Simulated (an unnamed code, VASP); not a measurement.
Mo6CO in VASP and in the unnamed code

File INCAR:

```
SYSTEM = Mo6CO
PREC = Accurate
ENCUT = 1000
EDIFF = 1E-6
ISMEAR = 0
SIGMA = 0.1
LREAL = .False.
LASPH = .True.
NELM = 120
ALGO = Normal
ISIF = 2
LWAVE = .False.
LCHARG = .False.
LDIPOL = .True.
IDIPOL = 3
DIPOL = 0.5 0.5 0.332
GGA = PE
NBANDS = 57
GGA_COMPAT = .False.
NELMDL = -8
```

KPOINTS

```
Automatic mesh
0
Gamma
  6 6 1
  0 0 0
```

File POSCAR:

```
Mo6CO
1.0
    4.4695765303      0.0000000000      0.0000000000
   -2.2347882651      3.8707668194      0.0000000000
    0.0000000000      0.0000000000     22.2595667262
Mo C O
6 1 1
Direct
    0.6666666667      0.3333333333      0.1796980170
    0.3333333333      0.6666666667      0.2206848206
    0.0000000000      0.0000000000      0.2616716241
    0.6666666667      0.3333333333      0.2990464568
    0.3333333333      0.6666666667      0.3355219825
    0.0000000000      0.0000000000      0.3710569405
    0.1666666667      0.3333333333      0.4752817904
    0.2726203322      0.5452406645      0.5121308394
```

Input for the unnamed code:

```yaml
crystal:
  lattice:
    - [4.4695765303, 0.0, 0.0]
    - [-2.2347882651, 3.8707668194, 0.0]
    - [0.0, 0.0, 22.2595667262]
  atoms:
    - { symbol: Mo, position: [0.6666666667, 0.3333333333, 0.179698017] }
    - { symbol: Mo, position: [0.3333333333, 0.6666666667, 0.2206848206] }
    - { symbol: Mo, position: [0.0, 0.0, 0.2616716241] }
    - { symbol: Mo, position: [0.6666666667, 0.3333333333, 0.2990464568] }
    - { symbol: Mo, position: [0.3333333333, 0.6666666667, 0.3355219825] }
    - { symbol: Mo, position: [0.0, 0.0, 0.3710569405] }
    - { symbol: C, position: [0.1666666667, 0.3333333333, 0.4752817904] }
    - { symbol: O, position: [0.2726203322, 0.5452406645, 0.5121308394] }
basis:
  ecutwfc: 420
kpoints:
  mp_grid: { grid: [6, 6, 1] }
hamiltonian:
  xc: pbe
  pseudopotentials: { kind: paw, paw: { folder: soft_1 } }
scf:
  occupations: { method: gaussian, width: 0.1 }
output:
  forces: true
  eigenvalues: true
efield:
  axis: 3
  dipole_correction: true
  ramp_width: 0.04
```

Alike in both runs: task single point; functional PBE; k mesh 6 × 6 × 1; occupations gaussian, width 0.1 eV; no spin polarisation.

|  | VASP | unnamed code |
| --- | --- | --- |
| version | VASP 6.6.1 | unnamed code |
| potentials or method | VASP PAW PBE potentials, release 64 (Mo_sv, C_h, O_h) | scalar-relativistic, plane waves, PAW |
| plane-wave cutoff (eV) | 1000 | 420 |
| valence electrons in the cell | 94 | 94 |

|  | VASP | unnamed code | unnamed code less VASP |
| --- | --- | --- | --- |
| gap on the k mesh at the Fermi level (eV) | none | none | - |
| rms of the force components (eV/Å) | 0.699 | 0.693 | -0.0063 |

Atom by atom the forces differ by 0.018 eV/Å (rms over components). A gap of «none» marks a metal or a gap that the smearing closes.

Run times:

|  | VASP | unnamed code |
| --- | --- | --- |
| wall time | not given | 30 s |
| run on | 1 core | 2 threads |
| processor | Intel Xeon Platinum 8559C (Emerald Rapids) | Arm Neoverse N1 |
| launch command | `mpirun -np 1 vasp_std > vasp.out` | `dft run input.yaml --threads 2 --pin off --max-ram 6144MiB --backend cpu --events-out ev --progress --plain --runs-dir out` |

Each run was timed once on a host shared with other jobs, which can slow it. A time includes anything else that the run computed. The unnamed code was a development build. These times show the scale of the cost.
